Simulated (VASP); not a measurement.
# Mg3Se4 (R-3m) in VASP: notebook

The runs below take Mg3Se4 through single point, with PBE.

Everything below comes from runs of VASP 6.6.1. Logs are shortened: lines on timing, memory, paths and dates and some standing lists are left out, and cuts for length are marked.

**1. The cell of the first run**

It takes space group R-3m (No. 166, trigonal). Conventional cell: a = 7.417 Å, b = 7.417 Å, c = 11.476 Å, α = 90.00°, β = 90.00°, γ = 120.00°. Mg (site symmetry 3m) has 4 Se at 2.46 to 2.54 Å and 1 Mg at 3.28 Å within 3.3 Å. Mg (site symmetry -3m) has 6 Se at 2.87 Å and 2 Mg at 3.28 Å within 3.8 Å. Within 3.4 Å of Se (site symmetry 2/m) lie 4 Mg at 2.54 to 2.87 Å. Within 3.3 Å of Se (site symmetry -3m) lie 2 Mg at 2.46 Å.

The cell was generated, and may not be a known phase.

**2. Single point, PBE**

Input file INCAR:

```
SYSTEM = Mg3Se4
  ALGO = Normal
  EDIFF = 1E-6
  ENCUT = 600
  GGA = PE
  GGA_COMPAT = .FALSE.
  ISIF = 2
  ISMEAR = 0
  LASPH = .TRUE.
  LCHARG = .TRUE.
  LELF = .TRUE.
  LREAL = .FALSE.
  LVHAR = .TRUE.
  LWAVE = .FALSE.
  NBANDS = 24
  NELM = 120
  PREC = Accurate
  SIGMA = 0.2
```

Input file KPOINTS:

```
k-points
0
G
  4 4 4
  0 0 0
```

Input file POSCAR:

```
Mg3Se4
1.0
    3.7083840911      2.1410365532      3.8254446080
   -3.7083840911      2.1410365532      3.8254446080
    0.0000000000     -4.2820731065      3.8254446080
Mg Se
3 4
Direct
    0.7144997626      0.7144997626      0.7144997626
    0.2855002374      0.2855002374      0.2855002374
    0.0000000000      0.0000000000      0.0000000000
    0.0000000000      0.0000000000      0.5000000000
    0.5000000000      0.0000000000      0.0000000000
    0.0000000000      0.5000000000      0.0000000000
    0.5000000000      0.5000000000      0.5000000000
```

Potentials or basis: VASP PAW PBE potentials, release 64 (Mg, Se).

Launch:

```
> cat potpaw_PBE.64/Mg/POTCAR potpaw_PBE.64/Se/POTCAR > POTCAR
> mpirun -np 1 vasp_std > vasp.out
```

OUTCAR:

```text
SYSTEM = Mg3Se4
   EDIFF = 1E-6
   ENCUT = 600
   GGA = PE
   ISIF = 2
   ISMEAR = 0
   LASPH = .TRUE.
   LREAL = .FALSE.
   NELM = 120
   PREC = Accurate

 ion  position               nearest neighbor table
   1  0.714  0.714  0.714-   7 2.46   4 2.54   6 2.54   5 2.54   3 3.28
   2  0.286  0.286  0.286-   7 2.46   4 2.54   6 2.54   5 2.54   3 3.28
   3  0.000  0.000  0.000-   5 2.87   6 2.87   6 2.87   5 2.87   4 2.87   4 2.87   1 3.28   2 3.28

   4  0.000  0.000  0.500-   1 2.54   2 2.54   3 2.87   3 2.87
   5  0.500  0.000  0.000-   1 2.54   2 2.54   3 2.87   3 2.87
   6  0.000  0.500  0.000-   1 2.54   2 2.54   3 2.87   3 2.87
   7  0.500  0.500  0.500-   1 2.46   2 2.46

  LATTYP: Found a trigonal (rhomboedric) cell.
 ALAT       =     5.7419662606
 COS(alpha) =     0.1657847175

  Lattice vectors:

 A1 = (   3.7083840911,   2.1410365532,   3.8254446080)
 A2 = (  -3.7083840911,   2.1410365532,   3.8254446080)
 A3 = (   0.0000000000,  -4.2820731065,   3.8254446080)

Analysis of symmetry for initial positions (statically):
=====================================================================
 Subroutine PRICEL returns:
 Original cell was already a primitive cell.

 Routine SETGRP: Setting up the symmetry group for a
 trigonal (rhombohedral) supercell.

 Subroutine GETGRP returns: Found 12 space group operations
 (whereof 12 operations were pure point group operations)
 out of a pool of 12 trial point group operations.

The static configuration has the point symmetry D_3d.

Analysis of symmetry for dynamics (positions and initial velocities):
=====================================================================
 Subroutine PRICEL returns:
 Original cell was already a primitive cell.

 Routine SETGRP: Setting up the symmetry group for a
 trigonal (rhombohedral) supercell.

 Subroutine GETGRP returns: Found 12 space group operations
 (whereof 12 operations were pure point group operations)
 out of a pool of 12 trial point group operations.

The dynamic configuration has the point symmetry D_3d.

 Subroutine INISYM returns: Found 12 space group operations
 (whereof 12 operations are pure point group operations),
 and found     1 'primitive' translations

----------------------------------------------------------------------------------------

[... 92 lines left out ...]
   EDIFFG = 0.1E-04   stopping-criterion for IOM
   NSW    =      0    number of steps for IOM
   IBRION =     -1    ionic relax: 0-MD 1-quasi-New 2-CG
   NFREE  =      0    steps in history (QN), initial steepest desc. (CG)
   ISIF   =      2    stress and relaxation
   ISYM   =      2    0-nonsym 1-usesym 2-fastsym
   POTIM  = 0.5000    time-step for ionic-motion
   TEBEG  =    0.0;   TEEND  =   0.0 temperature during run
   PSTRESS=    0.0 pullay stress
   NELECT =      30.0000    total number of electrons
   NUPDOWN=      -1.0000    fix difference up-down
   EMIN   =  10.00;   EMAX   =-10.00  energy-range for DOS
   EFERMI =   0.00;   METHOD = LEGACY
   ISMEAR =     0;   SIGMA  =   0.20  broadening in eV -4-tet -1-fermi 0-gaus
   EFERMI_NEDOS =   21; number of points for ismear=-14 and -15
   IALGO  =     38    algorithm
   IMIX   =      4    mixing-type and parameters
     AMIX     =   0.40;   BMIX     =  1.00
     AMIX_MAG =   1.60;   BMIX_MAG =  1.00
  volume/ion in A,a.u.               =      26.03       175.69
  Fermi-wavevector in a.u.,A,eV,Ry     =   0.897225  1.695509 10.952858  0.805012
  Thomas-Fermi vector in A             =   2.019782
   LORBIT       =      0    0 simple, 1 ext, 2 COOP (PROOUT), +10 PAW based schemes
   GGA     = PE    functional components
   LHFCALC =     F    Hartree Fock is set to
   AEXX    =    0.0000 exact exchange contribution
   IVDW    =     0    specifies the selected vdW correction
   LEPSILON=     F    determine dielectric tensor
   LRPA    =     F    only Hartree local field effects (RPA)
 non-spin polarized calculation
 Gauss-broadening in eV      SIGMA  =   0.20
  energy-cutoff  :      600.00
  volume of cell :      182.24
 maximum number of plane-waves:      6129
 NGX is ok and might be reduce to    48

 number of electron      29.9999999 magnetization

 Free energy of the ion-electron system (eV)
  ---------------------------------------------------
  ext. energy  EPLUGINS =         0.00000000
  ---------------------------------------------------
  free energy    TOTEN  =       -23.10211365 eV

  energy without entropy =      -23.00801742  energy(sigma->0) =      -23.05506553

 E-fermi :   1.7287     XC(G=0):  -8.4764

 val. band max:        1.7146456555   @ k =  -0.2500   0.5000   0.2500
 cond. band min:       1.7549904783   @ k =   0.5000   0.2500  -0.0000
 fundamental gap:      0.0403448228
 Fermi energy:         1.7287387141

 k-point     1 :       0.0000    0.0000    0.0000
  band No.  band energies     occupation
      1     -11.0339      2.00000
      2     -10.0076      2.00000
      3      -9.9192      2.00000
      4      -9.9192      2.00000
      5      -3.2210      2.00000
      6      -1.4114      2.00000
[... 340 lines left out ...]
     23       8.3501      0.00000
     24       8.5834      0.00000

------------------------ aborting loop because EDIFF is reached ----------------------------------------

  FORCE on cell =-STRESS in cart. coord.  units (eV):
  Direction    XX          YY          ZZ          XY          YZ          ZX
  --------------------------------------------------------------------------------------
  -------------------------------------------------------------------------------------
  Total       -0.4446396     -0.4446396     -0.1993127      0.0000000      0.0000000      0.0000000
  in kB       -3.9090997     -3.9090997     -1.7522800      0.0000000      0.0000000      0.0000000
  external PRESSURE =      -3.1901598 kB  Pullay stress =       0.0000000 kB

 VOLUME and BASIS-vectors are now :
 -----------------------------------------------------------------------------
  energy-cutoff  :      600.00
  volume of cell :      182.24
      direct lattice vectors                 reciprocal lattice vectors
     3.708384091  2.141036553  3.825444608     0.134829615  0.077843915  0.087135841
    -3.708384091  2.141036553  3.825444608    -0.134829615  0.077843915  0.087135841
     0.000000000 -4.282073107  3.825444608     0.000000000 -0.155687829  0.087135841

 POSITION                                       TOTAL-FORCE (eV/Angst)
 -----------------------------------------------------------------------------------
      0.00000     -0.00000      8.19984        -0.000000      0.000000     -0.003852
      0.00000     -0.00000      3.27650        -0.000000     -0.000000      0.003852
      0.00000      0.00000      0.00000        -0.000000      0.000000      0.000000
      0.00000     -2.14104      1.91272         0.000000      0.000000      0.000000
      1.85419      1.07052      1.91272        -0.000000     -0.000000      0.000000
     -1.85419      1.07052      1.91272         0.000000      0.000000     -0.000000
      0.00000     -0.00000      5.73817         0.000000     -0.000000     -0.000000
 -----------------------------------------------------------------------------------
    total drift:                                0.000000     -0.000000      0.000000

  FREE ENERGIE OF THE ION-ELECTRON SYSTEM (eV)
  ---------------------------------------------------
  free  energy   TOTEN  =       -23.1021136466 eV

  energy  without entropy=      -23.0080174218  energy(sigma->0) =      -23.05506553
```

OSZICAR:

```text
N       E                     dE             d eps       ncg     rms          rms(c)
DAV:   1     0.144975201833E+03    0.14498E+03   -0.12139E+04   624   0.113E+03
DAV:   2    -0.945512150844E+01   -0.15443E+03   -0.14533E+03   808   0.160E+02
DAV:   3    -0.238220897055E+02   -0.14367E+02   -0.14192E+02   816   0.537E+01
DAV:   4    -0.240385754016E+02   -0.21649E+00   -0.21629E+00   744   0.770E+00
DAV:   5    -0.240409191774E+02   -0.23438E-02   -0.23418E-02   792   0.839E-01    0.501E+00
DAV:   6    -0.232560707462E+02    0.78485E+00   -0.13206E+00   752   0.393E+00    0.308E+00
DAV:   7    -0.231111077872E+02    0.14496E+00   -0.55594E-01   744   0.282E+00    0.175E+00
DAV:   8    -0.231002237212E+02    0.10884E-01   -0.13143E-01   800   0.141E+00    0.842E-01
DAV:   9    -0.231018833166E+02   -0.16596E-02   -0.19189E-02   728   0.632E-01    0.164E-01
DAV:  10    -0.231018052585E+02    0.78058E-04   -0.17832E-03   824   0.170E-01    0.113E-01
DAV:  11    -0.231021184825E+02   -0.31322E-03   -0.86530E-04   720   0.130E-01    0.367E-02
DAV:  12    -0.231021123893E+02    0.60932E-05   -0.58626E-05   792   0.314E-02    0.161E-02
DAV:  13    -0.231021135569E+02   -0.11676E-05   -0.12078E-05   752   0.147E-02    0.222E-03
DAV:  14    -0.231021136466E+02   -0.89680E-07   -0.34299E-07   504   0.297E-03
   1 F= -.23102114E+02 E0= -.23055066E+02  d E =-.940962E-01
```

stdout:

```text
POSCAR found type information on POSCAR MgSe
 POSCAR found :  2 types and       7 ions
 scaLAPACK will be used
 LDA part: xc-table for (Slater+PW92), standard interpolation
 POSCAR, INCAR and KPOINTS ok, starting setup
 FFT: planning ... GRIDC
 FFT: planning ... GRID_SOFT
 FFT: planning ... GRID
 WAVECAR not read
 entering main loop
```

Run time: 86 s. Hardware: 1 thread of Intel Xeon 8481C, shared host; peak memory 0.34 GiB.

What came out:

| Quantity | Value |
| --- | --- |
| Free energy | -23.1021 eV |
| Pressure | -0.3 GPa |
| Largest force | 0.004 eV/Å |
| Band gap on the k mesh | zero (bands 15 and 16 overlap by 0.54 eV) |

Forces in eV/Å, atoms in the order of the input:
```
Mg   0.000  0.000 -0.004
Mg   0.000  0.000  0.004
Mg   0.000  0.000  0.000
Se   0.000  0.000  0.000
Se   0.000  0.000  0.000
Se   0.000  0.000  0.000
Se   0.000  0.000  0.000
```

Levels at points of the mesh, in eV from the Fermi level:
| k point | band 12 | band 13 | band 14 | band 15 | band 16 | band 17 | band 18 | band 19 |
| --- | --- | --- | --- | --- | --- | --- | --- | --- |
| (0.00, 0.00, 0.00) | -1.15 | -1.15 | -0.11 | 0.52 | 0.52 | 0.94 | 1.84 | 2.99 |
| (0.50, 0.00, 0.00) | -2.01 | -1.33 | -1.22 | -0.34 | 0.10 | 3.12 | 3.67 | 4.14 |
| (0.50, 0.50, 0.00) | -1.68 | -1.09 | -1.04 | -0.20 | 0.26 | 4.38 | 4.71 | 4.73 |
| (0.50, 0.50, 0.50) | -0.91 | -0.91 | 0.22 | 0.44 | 0.44 | 2.74 | 3.76 | 3.81 |

Caveat: semilocal functionals underestimate gaps, and a narrow one can read as zero.

**3. Single point, PBE**

This run uses another cell than the first one, of 37.69 Å³/atom.

Input file INCAR:

```
SYSTEM = Mg3Se4
  PREC = Accurate
  ENCUT = 600
  EDIFF = 1E-6
  ISMEAR = 0
  SIGMA = 0.2
  LREAL = .False.
  LASPH = .True.
  NELM = 120
  ALGO = Normal
  ISIF = 2
  LWAVE = .False.
  LCHARG = .False.
  GGA = PE
  NBANDS = 24
  GGA_COMPAT = .False.
```

Input file KPOINTS:

```
regular mesh
0
Gamma
  3 3 3
  0 0 0
```

Input file POSCAR:

```
Mg3Se4
1.0
    3.5931557321      2.0745094292      5.8990632116
   -3.5931557321      2.0745094292      5.8990632116
    0.0000000000     -4.1490188584      5.8990632116
Mg Se
3 4
Direct
    0.5000000000      0.5000000000      0.0000000000
    0.0000000000      0.5000000000      0.5000000000
    0.5000000000      0.0000000000      0.5000000000
    0.2463174705      0.2463174705      0.2463174705
    0.7536825295      0.7536825295      0.7536825295
    0.5700408712      0.5700408712      0.5700408712
    0.4299591288      0.4299591288      0.4299591288
```

Potentials or basis: VASP PAW PBE potentials, release 64 (Mg, Se).

Launch:

```
> cat potpaw_PBE.64/Mg/POTCAR potpaw_PBE.64/Se/POTCAR > POTCAR
> mpirun -np 1 vasp_std > vasp.out
```

OUTCAR:

```text
SYSTEM = Mg3Se4
   PREC = Accurate
   ENCUT = 600
   EDIFF = 1E-6
   ISMEAR = 0
   LREAL = .False.
   LASPH = .True.
   NELM = 120
   ISIF = 2
   GGA = PE

 ion  position               nearest neighbor table
   1  0.500  0.500  0.000-   4 2.58   5 2.58   6 2.69   7 2.69   2 3.59   3 3.59   3 3.59   2 3.59

   2  0.000  0.500  0.500-   4 2.58   5 2.58   6 2.69   7 2.69   3 3.59   3 3.59   1 3.59   1 3.59

   3  0.500  0.000  0.500-   4 2.58   5 2.58   6 2.69   7 2.69   2 3.59   2 3.59   1 3.59   1 3.59

   4  0.246  0.246  0.246-   2 2.58   3 2.58   1 2.58
   5  0.754  0.754  0.754-   2 2.58   3 2.58   1 2.58
   6  0.570  0.570  0.570-   7 2.48   3 2.69   2 2.69   1 2.69
   7  0.430  0.430  0.430-   6 2.48   3 2.69   2 2.69   1 2.69

  LATTYP: Found a trigonal (rhomboedric) cell.
 ALAT       =     7.2120249765
 COS(alpha) =     0.5035590106

  Lattice vectors:

 A1 = (   3.5931557321,   2.0745094292,   5.8990632116)
 A2 = (  -3.5931557321,   2.0745094292,   5.8990632116)
[... 167 lines left out ...]

 E-fermi :   0.3392     XC(G=0):  -6.5760

 val. band max:       -0.5416151319   @ k =   0.3333   0.0000   0.0000
 cond. band min:       1.1890905441   @ k =   0.0000   0.0000   0.0000
 fundamental gap:      1.7307056760
 Fermi energy:         0.3391903352

 k-point     1 :       0.0000    0.0000    0.0000
  band No.  band energies     occupation
      1     -13.5189      2.00000
      2     -11.9377      2.00000
      3     -11.7747      2.00000
      4     -11.2928      2.00000
      5      -5.0050      2.00000
      6      -3.2488      2.00000
[... 151 lines left out ...]
     23       5.5865      0.00000
     24       5.6448      0.00000

------------------------ aborting loop because EDIFF is reached ----------------------------------------

  FORCE on cell =-STRESS in cart. coord.  units (eV):
  Direction    XX          YY          ZZ          XY          YZ          ZX
  --------------------------------------------------------------------------------------
  -------------------------------------------------------------------------------------
  Total       -0.1796861     -0.1796861     -0.9575661      0.0000000      0.0000000      0.0000000
  in kB       -1.0911873     -1.0911873     -5.8150521      0.0000000      0.0000000      0.0000000
  external PRESSURE =      -2.6658089 kB  Pullay stress =       0.0000000 kB

 VOLUME and BASIS-vectors are now :
 -----------------------------------------------------------------------------
  energy-cutoff  :      600.00
  volume of cell :      263.83
      direct lattice vectors                 reciprocal lattice vectors
     3.593155732  2.074509429  5.899063212     0.139153445  0.080340279  0.056506147
    -3.593155732  2.074509429  5.899063212    -0.139153445  0.080340279  0.056506147
     0.000000000 -4.149018858  5.899063212     0.000000000 -0.160680558  0.056506147

 POSITION                                       TOTAL-FORCE (eV/Angst)
 -----------------------------------------------------------------------------------
      0.00000      2.07451      5.89906        -0.000000      0.000000     -0.000000
     -1.79658     -1.03725      5.89906         0.000000      0.000000     -0.000000
      1.79658     -1.03725      5.89906         0.000000      0.000000     -0.000000
      0.00000      0.00000      4.35913         0.000000      0.000000      0.068390
      0.00000      0.00000     13.33806         0.000000     -0.000000     -0.068390
      0.00000      0.00000     10.08812         0.000000      0.000000      0.014155
      0.00000      0.00000      7.60907         0.000000     -0.000000     -0.014155
 -----------------------------------------------------------------------------------
    total drift:                               -0.000000     -0.000000      0.000000

  FREE ENERGIE OF THE ION-ELECTRON SYSTEM (eV)
  ---------------------------------------------------
  free  energy   TOTEN  =       -23.7088020193 eV

  energy  without entropy=      -23.7088020192  energy(sigma->0) =      -23.70880202
```

stdout:

```text
POSCAR found type information on POSCAR MgSe
 POSCAR found :  2 types and       7 ions
 scaLAPACK will be used
 LDA part: xc-table for (Slater+PW92), standard interpolation
 POSCAR, INCAR and KPOINTS ok, starting setup
 FFT: planning ... GRIDC
 FFT: planning ... GRID_SOFT
 FFT: planning ... GRID
 WAVECAR not read
 entering main loop
```

Wall time 84 s (1 thread of Intel Xeon 8481C, shared host); peak memory 0.47 GiB.

What came out:

- Free energy: -23.7088 eV
- Pressure: -0.3 GPa
- Largest force: 0.068 eV/Å
- Band gap on the k mesh: 1.73 eV (least direct gap 1.93 eV)

Forces in eV/Å, atoms in the order of the input:
```
Mg   0.000  0.000  0.000
Mg   0.000  0.000  0.000
Mg   0.000  0.000  0.000
Se   0.000  0.000  0.068
Se   0.000  0.000 -0.068
Se   0.000  0.000  0.014
Se   0.000  0.000 -0.014
```

Stress tensor (GPa, compression positive):
```
-0.11  0.00  0.00
 0.00 -0.11  0.00
 0.00  0.00 -0.58
```

Levels at points of the mesh, in eV from the valence-band top:
| k point | band 11 | band 12 | band 13 | band 14 | band 15 | band 16 | band 17 | band 18 | band 19 | band 20 |
| --- | --- | --- | --- | --- | --- | --- | --- | --- | --- | --- |
| (0.00, 0.00, 0.00) | -1.36 | -1.36 | -0.55 | -0.20 | -0.20 | 1.73 | 2.30 | 3.84 | 3.84 | 5.33 |

A k mesh can miss the band edges.

The gap in the log of VASP goes by the Fermi energy; the results here count the filled bands.